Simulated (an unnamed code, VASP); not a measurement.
# CuO in VASP and in the unnamed code

Contents of INCAR:

```
SYSTEM = CuO
ALGO = Normal
EDIFF = 1E-6
ENCUT = 600
GGA = RP
GGA_COMPAT = .False.
ISIF = 2
ISMEAR = 0
ISPIN = 2
LASPH = .True.
LCHARG = .False.
LMAXMIX = 4
LORBIT = 11
LREAL = .False.
LWAVE = .False.
MAGMOM = 0.46 0.25
NBANDS = 20
NELM = 200
PREC = Accurate
SIGMA = 0.1
```

The input KPOINTS:

```
k-points
0
Gamma
  2 2 2
  0 0 0
```

File POSCAR:

```
CuO
1.0
    0.0000000000      2.1165600000      2.1165600000
    2.1165600000      0.0000000000      2.1165600000
    2.1165600000      2.1165600000      0.0000000000
Cu O
1 1
Direct
    0.0000000000      0.0000000000      0.0000000000
    0.5000000000      0.5000000000      0.5000000000
```

Input for the unnamed code:

```yaml
crystal:
  lattice:
    - [0.0, 2.11656, 2.11656]
    - [2.11656, 0.0, 2.11656]
    - [2.11656, 2.11656, 0.0]
  atoms:
    - { symbol: Cu, position: [0.0, 0.0, 0.0], spin: 0.46 }
    - { symbol: O, position: [0.5, 0.5, 0.5], spin: 0.25 }
basis:
  ecutwfc: 420
kpoints:
  mp_grid: { grid: [2, 2, 2] }
hamiltonian:
  xc: rpbe
scf:
  occupations: { method: gaussian, width: 0.1 }
  lower_state_search: "off"
  n_extra_bands: 12
  eigensolver: { mixed_precision: false }
  max_iter: 80
  convergence: { dr2_threshold: "1e-10 eV" }
output:
  forces: true
  stress: true
  eigenvalues: true
  populations: true
magnetization:
  spin_polarized: true
```

Alike in both runs: task single point; functional RPBE; k mesh 2 × 2 × 2; occupations gaussian, width 0.1 eV; collinear spin.

```csv
,VASP,unnamed code
version,VASP 6.6.1,unnamed code
potentials or method,"VASP PAW PBE potentials, release 64 (Cu, O)","scalar-relativistic, plane waves, PAW"
plane-wave cutoff (eV),600,420
valence electrons in the cell,17,25
```

VASP gave:

```
pressure (GPa)                                                : 10.5
net moment per atom (μB)                                      : 0.50
size of the moment on the site where the two differ most (μB) : 0.53
```

Question: Which values does the unnamed code return?

Answer: Pressure (GPa): 10.3; net moment per atom (μB): 0.50; size of the moment on the site where the two differ most (μB): 0.57.

VASP's potentials were made for PBE, not for RPBE. Site moments also hang on the region over which each program counts them. VASP's potentials hold 17 valence electrons a cell and the unnamed code's 25, so a difference there can come from the potentials and not from the codes.

The k mesh is coarse, so the values compare programs but aren't converged.

Run times:

- unnamed code: 2.3 s of wall time on 1 thread (processor not recorded), started by `dft run input.yaml --threads 1 --pin off --max-ram 1331MiB --backend cpu --events-out ev --progress --plain --runs-dir out`.

Each run was timed once on a shared host, so it is rough. A time includes anything else that the run computed. The unnamed code was a development build. These times show the scale of the cost.
